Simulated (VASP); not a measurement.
# F (P6_3/mmc) in VASP: notebook, part 2 of 2

VASP 6.6.1. Earlier steps stand in the parts before.

## (3) Relaxation of shape and atoms at fixed volume, PBE

This run uses another cell than the first one, of 4.77 Å³/atom.

The input, INCAR:

```
  PREC = Accurate
  ENCUT = 600
  EDIFF = 1E-6
  ISMEAR = -1
  SIGMA = 0.05
  LREAL = F
  LASPH = T
  NELM = 80
  ALGO = Normal
  ISIF = 4
  LWAVE = F
  LCHARG = F
  GGA = PE
  IBRION = 2
  NSW = 50
  EDIFFG = -0.005
```

The input, KPOINTS:

```
Automatic mesh
0
Gamma
  18 18 10
```

The input, POSCAR:

```
F
1.0
    2.2227935653      0.0000000000      0.0000000000
   -1.1113967826      1.9249956949      0.0000000000
    0.0000000000      0.0000000000      2.2317700224
F
2
Direct
    0.3333333333      0.6666666667      0.2500000000
    0.6666666667      0.3333333333      0.7500000000
```

Potentials or basis: VASP PAW PBE potentials, release 64 (F).

The run is started by

```sh
> cat potpaw_PBE.64/F/POTCAR > POTCAR
> mpirun -np 1 vasp_std > vasp.out
```

OUTCAR:

```text
PREC = Accurate
   ENCUT = 600
   EDIFF = 1E-6
   ISMEAR = -1
   LREAL = F
   LASPH = T
   NELM = 80
   ISIF = 4
   GGA = PE
   IBRION = 2
   NSW = 50
   EDIFFG = -0.005

 ion  position               nearest neighbor table
   1  0.333  0.667  0.250-   2 1.70   2 1.70   2 1.70   2 1.70   2 1.70   2 1.70
   2  0.667  0.333  0.750-   1 1.70   1 1.70   1 1.70   1 1.70   1 1.70   1 1.70

  LATTYP: Found a hexagonal cell.
 ALAT       =     2.2227935653
 C/A-ratio  =     1.0040383674

  Lattice vectors:

 A1 = (   2.2227935653,   0.0000000000,   0.0000000000)
 A2 = (  -1.1113967826,   1.9249956949,   0.0000000000)
 A3 = (   0.0000000000,   0.0000000000,   2.2317700224)

Analysis of symmetry for initial positions (statically):
=====================================================================
 Subroutine PRICEL returns:
 Original cell was already a primitive cell.

 Routine SETGRP: Setting up the symmetry group for a
 hexagonal supercell.

 Subroutine GETGRP returns: Found 24 space group operations
 (whereof 12 operations were pure point group operations)
 out of a pool of 24 trial point group operations.

The static configuration has the point symmetry D_3d.
 The point group associated with its full space group is D_6h.

Analysis of symmetry for dynamics (positions and initial velocities):
=====================================================================
 Subroutine PRICEL returns:
 Original cell was already a primitive cell.

 Routine SETGRP: Setting up the symmetry group for a
 hexagonal supercell.

 Subroutine GETGRP returns: Found 24 space group operations
 (whereof 12 operations were pure point group operations)
 out of a pool of 24 trial point group operations.

The dynamic configuration has the point symmetry D_3d.
 The point group associated with its full space group is D_6h.

 Subroutine INISYM returns: Found 24 space group operations
 (whereof 12 operations are pure point group operations),
 and found     1 'primitive' translations
[... 135 lines left out ...]

 number of electron      13.9999999 magnetization

 Free energy of the ion-electron system (eV)
  ---------------------------------------------------
  ext. energy  EPLUGINS =         0.00000000
  ---------------------------------------------------
  free energy    TOTEN  =         3.86029725 eV

  energy without entropy =        3.87152035  energy(sigma->0) =        3.86590880

------------------------ aborting loop because EDIFF is reached ----------------------------------------

  FORCE on cell =-STRESS in cart. coord.  units (eV):
  Direction    XX          YY          ZZ          XY          YZ          ZX
  --------------------------------------------------------------------------------------
  -------------------------------------------------------------------------------------
  Total       17.5758444     17.5758444     25.7819051      0.0000000      0.0000000      0.0000000
  in kB     2948.8212542   2948.8212541   4325.6089446      0.0000001      0.0000000      0.0000000
  external PRESSURE =    3407.7504843 kB  Pullay stress =       0.0000000 kB
[... 95 lines left out ...]
--------------------------------------- Ionic step        4  -------------------------------------------

 number of electron      13.9999996 magnetization

 Free energy of the ion-electron system (eV)
  ---------------------------------------------------
  ext. energy  EPLUGINS =         0.00000000
  ---------------------------------------------------
  free energy    TOTEN  =         2.82202293 eV

  energy without entropy =        2.83469845  energy(sigma->0) =        2.82836069

 E-fermi :   7.2377     XC(G=0): -14.9560

 val. band max:        7.2277857962   @ k =   0.0556   0.0556   0.1000
 cond. band min:       7.2391513062   @ k =   0.3889   0.0556   0.2000
 fundamental gap:      0.0113655100
 Fermi energy:         7.2377314947

 k-point     1 :       0.0000    0.0000    0.0000
  band No.  band energies     occupation
      1     -23.4316      2.00000
      2     -13.5064      2.00000
      3      -4.0243      2.00000
      4       5.4441      2.00000
      5       5.4441      2.00000
      6       7.8336      0.00001
      7       7.8336      0.00001
      8       9.5897      0.00000
      9      30.9340      0.00000
     10      31.0040      0.00000
     11      45.7515      0.00000
[... 309 lines left out ...]
 k-point    24 :       0.3889    0.1111    0.0000
  band No.  band energies     occupation
      1     -17.7895      2.00000
      2     -14.3058      2.00000
      3      -1.8239      2.00000
      4       0.9736      2.00000
      5       1.8148      2.00000
      6       2.7486      2.00000
      7       5.1276      2.00000
      8       7.1016      1.87664
      9      30.0579      0.00000
     10      33.6656      0.00000
     11      38.3049      0.00000

 [... further k-points ...]

------------------------ aborting loop because EDIFF is reached ----------------------------------------

  FORCE on cell =-STRESS in cart. coord.  units (eV):
  Direction    XX          YY          ZZ          XY          YZ          ZX
  --------------------------------------------------------------------------------------
  -------------------------------------------------------------------------------------
  Total       16.5416061     16.5416061     16.5369490      0.0000000      0.0000000      0.0000000
  in kB     2775.2999205   2775.2999204   2774.5185776      0.0000002      0.0000000      0.0000000
  external PRESSURE =    2775.0394729 kB  Pullay stress =       0.0000000 kB
[... 17 lines left out ...]
  FREE ENERGIE OF THE ION-ELECTRON SYSTEM (eV)
  ---------------------------------------------------
  free  energy   TOTEN  =         2.8220229312 eV

  energy  without entropy=        2.8346984500  energy(sigma->0) =        2.82836069

 reached required accuracy - stopping structural energy minimisation
```

Wall time 33 s (1 thread of Intel Xeon Platinum 8488C (Sapphire Rapids), shared host); peak memory 0.13 GiB.

Results:

- Free energy: 2.8220 eV
- Energy gained by relaxing: 519.1 meV/atom
- Ionic steps: 4
- Pressure after relaxing: 277.5 GPa
- Band gap on the k mesh: zero (bands 7 and 8 overlap by 3.57 eV)

Step by step:
| step | energy change (eV) | largest force (eV/Å) | pressure (GPa) | volume (Å³) |
| --- | --- | --- | --- | --- |
| 1 | 0.0000 | 0.0000 | 340.78 | 9.55 |
| 2 | -0.8771 | 0.0000 | 296.67 | 9.55 |
| 3 | -1.0369 | 0.0000 | 279.15 | 9.55 |
| 4 | -1.0383 | 0.0000 | 277.50 | 9.55 |

Final structure:
```
F
1.0
     2.00901    0.00000    0.00000
    -1.00451    1.73985    0.00000
     0.00000    0.00000    2.73202
F
2
Direct
  0.33333 0.66667 0.25000
  0.66667 0.33333 0.75000
```

Caveat: a cell axis changed by over 15 % at a fixed basis, so the end point is rough.
